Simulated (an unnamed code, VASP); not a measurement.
# Rb2FeO2 in VASP and in the unnamed code

```
Rb Fe O
1.0
     0.00000    4.19278    0.00000
     4.19278    0.00000    0.00000
     2.09639    2.09639   -6.80893
Rb Fe O
2 1 2
Direct
  0.65740 0.65740 0.68520
  0.34260 0.34260 0.31480
  0.00000 0.00000 0.00000
  0.86860 0.86860 0.26280
  0.13140 0.13140 0.73720
```

Alike in both runs: task single point; functional r2SCAN; k mesh 6 × 6 × 6; no spin polarisation.

```csv
,VASP,unnamed code
version,VASP 6.6.1,unnamed code
potentials or method,"VASP PAW PBE potentials, release 64 (Rb_sv, Fe, O)",PAW plane waves
plane-wave cutoff (eV),880,500
occupations,"methfessel-paxton of order 1, width 0.0662 eV","cold, width 0.0662 eV"
valence electrons in the cell,38,46
```

The unnamed code gave:

- gap on the k mesh at the Fermi level (eV): 0.24
- pressure (GPa): -6.3
- traceless stress, the component that is largest in VASP (GPa): -11.49
- rms of the force components (eV/Å): 1.278

Q: Estimate VASP's values.

A: gap on the k mesh at the Fermi level (eV): 0.19; pressure (GPa): -6.0; traceless stress, the component that is largest in VASP (GPa): -10.84; rms of the force components (eV/Å): 1.208.

VASP's potentials were made for PBE, not for r2SCAN. Atom by atom the forces differ by 0.070 eV/Å (rms over components). VASP's potentials hold 38 valence electrons a cell and the unnamed code's 46, so a difference there can come from the potentials and not from the codes. The unnamed code's warnings: structure snapped to symmetry.
